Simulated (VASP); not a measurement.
# EuSb (Pm-3m) in VASP: single point with PBE

Aim: the single point of EuSb with PBE.

All numbers are computed with VASP 6.6.1; they aren't measurements. Logs are shortened: lines on timing, memory, paths and dates and some standing lists are left out, and cuts for length are marked.

## Step 1: The cell of the first run

Symmetry: Pm-3m, No. 221, cubic system. Conventional cell: a = 3.907 Å, b = 3.907 Å, c = 3.907 Å, α = 90.00°, β = 90.00°, γ = 90.00°. Within 4.4 Å of Eu (site symmetry m-3m) lie 8 Sb at 3.38 Å and 6 Eu at 3.91 Å. Within 4.4 Å of Sb (site symmetry m-3m) lie 8 Eu at 3.38 Å and 6 Sb at 3.91 Å.

## Step 2: Single point, PBE, collinear spin, antiferromagnetic start (volume scaled by 0.980)

Contents of INCAR:

```
SYSTEM = EuSb
ALGO = Normal
EDIFF = 1E-7
ENCUT = 520
GGA = PE
ISIF = 2
ISMEAR = 0
ISPIN = 2
LASPH = .TRUE.
LCHARG = .FALSE.
LMAXMIX = 6
LORBIT = 11
LREAL = .FALSE.
LWAVE = .FALSE.
MAGMOM = 7.49 -7.49 0 0
NBANDS = 34
NELM = 150
PREC = Accurate
SIGMA = 0.05
```

Contents of KPOINTS:

```
k-points
0
G
  10 10 5
  0 0 0
```

Contents of POSCAR:

```
EuSb
1.0
    3.9072712516      0.0000000000      0.0000000000
    0.0000000000      3.9072712516      0.0000000000
    0.0000000000      0.0000000000      7.8145425033
Eu Sb
2 2
Direct
    0.0000000000      0.0000000000      0.0000000000
    0.0000000000      0.0000000000      0.5000000000
    0.5000000000      0.5000000000      0.2500000000
    0.5000000000      0.5000000000      0.7500000000
```

Potentials or basis: VASP PAW PBE potentials, release 64 (Eu, Sb).

Run with:

```bash
$ cat potpaw_PBE.64/Eu/POTCAR potpaw_PBE.64/Sb/POTCAR > POTCAR
$ mpirun -np 1 vasp_std > vasp.out
```

OUTCAR:

```text
SYSTEM = EuSb
   EDIFF = 1E-7
   ENCUT = 520
   GGA = PE
   ISIF = 2
   ISMEAR = 0
   ISPIN = 2
   LASPH = .TRUE.
   LORBIT = 11
   LREAL = .FALSE.
   NELM = 150
   PREC = Accurate

 ion  position               nearest neighbor table
   1  0.000  0.000  0.000-   3 3.38   4 3.38   3 3.38   4 3.38   3 3.38   4 3.38   3 3.38   4 3.38

   2  0.000  0.000  0.500-   3 3.38   4 3.38   3 3.38   4 3.38   3 3.38   4 3.38   3 3.38   4 3.38

   3  0.500  0.500  0.250-   1 3.38   2 3.38   1 3.38   2 3.38   1 3.38   2 3.38   1 3.38   2 3.38

   4  0.500  0.500  0.750-   1 3.38   2 3.38   1 3.38   2 3.38   1 3.38   2 3.38   1 3.38   2 3.38

  LATTYP: Found a simple tetragonal cell.
 ALAT       =     3.9072712516
 C/A-ratio  =     2.0000000000

  Lattice vectors:

 A1 = (   3.9072712516,   0.0000000000,   0.0000000000)
 A2 = (   0.0000000000,   3.9072712516,   0.0000000000)
 A3 = (   0.0000000000,   0.0000000000,   7.8145425033)

Analysis of symmetry for initial positions (statically):
=====================================================================
 Subroutine PRICEL returns following result:

  LATTYP: Found a simple cubic cell.
 ALAT       =     3.9072712516
[... 12 lines left out ...]
 Subroutine GETGRP returns: Found 16 space group operations
 (whereof 16 operations were pure point group operations)
 out of a pool of 16 trial point group operations.

The static configuration has the point symmetry D_4h.

Analysis of symmetry for dynamics (positions and initial velocities):
=====================================================================
 Subroutine PRICEL returns following result:

  LATTYP: Found a simple cubic cell.
 ALAT       =     3.9072712516
[... 12 lines left out ...]
 Subroutine GETGRP returns: Found 16 space group operations
 (whereof 16 operations were pure point group operations)
 out of a pool of 16 trial point group operations.

The dynamic configuration has the point symmetry D_4h.

Analysis of structural, dynamic, and magnetic symmetry:
=====================================================================
 Subroutine PRICEL returns following result:

  LATTYP: Found a simple cubic cell.
 ALAT       =     3.9072712516
[... 12 lines left out ...]
 Subroutine GETGRP returns: Found 16 space group operations
 (whereof 16 operations were pure point group operations)
 out of a pool of 16 trial point group operations.

The overall configuration has the point symmetry D_4h.

 Subroutine INISYM returns: Found 16 space group operations
 (whereof 16 operations are pure point group operations),
 and found     2 'primitive' translations

----------------------------------------------------------------------------------------

                                     Primitive cell
[... 120 lines left out ...]
   LEPSILON=     F    determine dielectric tensor
   LRPA    =     F    only Hartree local field effects (RPA)
 spin polarized calculation
 Gauss-broadening in eV      SIGMA  =   0.05
  energy-cutoff  :      520.00
  volume of cell :      119.30
 maximum number of plane-waves:      3268
 NGX is ok and might be reduce to    30
   NGX = 15   NGY = 15   NGZ = 29

 number of electron      43.9999992 magnetization      -0.0000000

 number of electron      43.9999992 magnetization       0.0000000

 Free energy of the ion-electron system (eV)
  ---------------------------------------------------
  ext. energy  EPLUGINS =         0.00000000
  ---------------------------------------------------
  free energy    TOTEN  =       -34.72044161 eV

  energy without entropy =      -34.71477108  energy(sigma->0) =      -34.71760635

 E-fermi :   5.2233     XC(G=0):  -9.9875

 val. band max:        5.2213470996   @ k =   0.5000   0.4000   0.4000
 cond. band min:       5.2271215886   @ k =   0.0000   0.0000   0.4000
 fundamental gap:      0.0057744890
 Fermi energy:         5.2232785443

 spin component 1

 k-point     1 :       0.0000    0.0000    0.0000
  band No.  band energies     occupation
      1     -36.2028      1.00000
      2     -33.1364      1.00000
      3     -15.0096      1.00000
      4     -14.8496      1.00000
      5     -14.8496      1.00000
      6     -12.8057      1.00000
[... 877 lines left out ...]
     33       9.5789      0.00000
     34       9.6543      0.00000

 [... further k-points ...]

 spin component 2

 k-point     1 :       0.0000    0.0000    0.0000
  band No.  band energies     occupation
      1     -36.2028      1.00000
      2     -33.1364      1.00000
      3     -15.0096      1.00000
      4     -14.8496      1.00000
      5     -14.8496      1.00000
      6     -12.8057      1.00000
[... 877 lines left out ...]
     33       9.5673      0.00000
     34       9.6536      0.00000

 [... further k-points ...]
[... 5 lines left out ...]
  --------------------------------------------------------------------------------------
  -------------------------------------------------------------------------------------
  Total        0.5402587      0.5402587      0.4718857      0.0000000      0.0000000      0.0000000
  in kB        7.2554048      7.2554048      6.3371898      0.0000000      0.0000000      0.0000000
  external PRESSURE =       6.9493331 kB  Pullay stress =       0.0000000 kB

 VOLUME and BASIS-vectors are now :
 -----------------------------------------------------------------------------
  energy-cutoff  :      520.00
  volume of cell :      119.30
      direct lattice vectors                 reciprocal lattice vectors
     3.907271252  0.000000000  0.000000000     0.255933089  0.000000000  0.000000000
     0.000000000  3.907271252  0.000000000     0.000000000  0.255933089  0.000000000
     0.000000000  0.000000000  7.814542503     0.000000000  0.000000000  0.127966544

 POSITION                                       TOTAL-FORCE (eV/Angst)
 -----------------------------------------------------------------------------------
      0.00000      0.00000      0.00000        -0.000000      0.000000      0.000000
      0.00000      0.00000      3.90727        -0.000000      0.000000      0.000000
      1.95364      1.95364      1.95364         0.000000      0.000000     -0.000000
      1.95364      1.95364      5.86091         0.000000      0.000000     -0.000000
 -----------------------------------------------------------------------------------
    total drift:                                0.000000     -0.000000      0.000000

  FREE ENERGIE OF THE ION-ELECTRON SYSTEM (eV)
  ---------------------------------------------------
  free  energy   TOTEN  =       -34.7204416095 eV

  energy  without entropy=      -34.7147710817  energy(sigma->0) =      -34.71760635

 total charge

# of ion       s       p       d       f       tot
--------------------------------------------------
    1        2.041   5.737   0.358   6.589  14.724
    2        2.041   5.737   0.358   6.589  14.724
    3        1.152   1.308   0.015   0.000   2.474
    4        1.152   1.308   0.015   0.000   2.474
--------------------------------------------------
tot          6.385  14.089   0.746  13.178  34.398

 magnetization (x)

# of ion       s       p       d       f       tot
--------------------------------------------------
    1       -0.008  -0.104   0.106   6.559   6.552
    2        0.008   0.104  -0.106  -6.559  -6.552
    3        0.000   0.000   0.000   0.000   0.000
    4        0.000   0.000   0.000   0.000   0.000
--------------------------------------------------
tot          0.000   0.000   0.000   0.000   0.000
```

OSZICAR:

```text
N       E                     dE             d eps       ncg     rms          rms(c)
DAV:   1     0.358911589716E+03    0.35891E+03   -0.14811E+04 11082   0.486E+03
DAV:   2     0.741912512060E+02   -0.28472E+03   -0.24309E+03 12288   0.453E+02
DAV:   3    -0.171407184871E+02   -0.91332E+02   -0.88334E+02 12754   0.225E+02
[... 14 lines left out ...]
DAV:  18    -0.347204379514E+02    0.28559E-04   -0.95952E-05 14976   0.238E-01    0.113E-01
DAV:  19    -0.347204400557E+02   -0.21043E-05   -0.31607E-05 16560   0.754E-02    0.736E-02
DAV:  20    -0.347204413314E+02   -0.12757E-05   -0.12840E-05 14920   0.157E-02    0.369E-02
DAV:  21    -0.347204415713E+02   -0.23982E-06   -0.30136E-06 16136   0.124E-02    0.238E-02
DAV:  22    -0.347204416095E+02   -0.38272E-07   -0.84149E-07 13894   0.662E-03
   1 F= -.34720442E+02 E0= -.34717606E+02  d E =-.567053E-02  mag=     0.0000
```

stdout:

```text
POSCAR found type information on POSCAR EuSb
 POSCAR found :  2 types and       4 ions
 scaLAPACK will be used
 LDA part: xc-table for (Slater+PW92), standard interpolation
 POSCAR, INCAR and KPOINTS ok, starting setup
 FFT: planning ... GRIDC
 FFT: planning ... GRID_SOFT
 FFT: planning ... GRID
 WAVECAR not read
 entering main loop
```

Run time: 19 min. Hardware: 1 thread of Intel Xeon 6975P-C, shared host; peak memory 0.56 GiB.

Results:

| Quantity | Value |
| --- | --- |
| Free energy | -34.7204 eV |
| Pressure | 0.7 GPa |
| Band gap on the k mesh | zero (filled and empty bands overlap) |
| Net moment | 0.00 μB per cell |
| Site moments | Eu +6.55, -6.55; Sb +0.00 μB |
| Valence electrons inside the program's atomic spheres | Eu 14.72; Sb 2.47 |

Stress tensor (GPa, compression positive):
```
0.73 0.00 0.00
0.00 0.73 0.00
0.00 0.00 0.63
```

Levels at points of the mesh, in eV from the Fermi level:
Spin up:
```tsv
k point	band 20	band 21	band 22	band 23	band 24	band 25
(0.00, 0.00, 0.00)	-0.26	0.07	0.21	0.75	0.77	0.77
(0.50, 0.00, 0.00)	-0.33	-0.26	-0.25	-0.01	1.17	1.71
(0.50, 0.50, 0.00)	-0.40	-0.40	-0.36	0.02	1.73	2.72
```
Spin down:
```
           k point  band 19  band 20  band 21  band 22  band 23  band 24  band 25  band 26
(0.00, 0.00, 0.00)    -0.26    -0.26     0.07     0.21     0.75     0.77     0.77     1.31
(0.50, 0.00, 0.00)    -0.38    -0.33    -0.26    -0.25    -0.01     1.17     1.71     2.64
(0.50, 0.50, 0.00)    -0.41    -0.40    -0.40    -0.36     0.02     1.73     2.72     2.72
```

Caveat: spin-orbit coupling is left out, which moves the levels of the heavy elements; without U or exact exchange the f levels are misplaced, which can close gaps and shift moments and volumes.
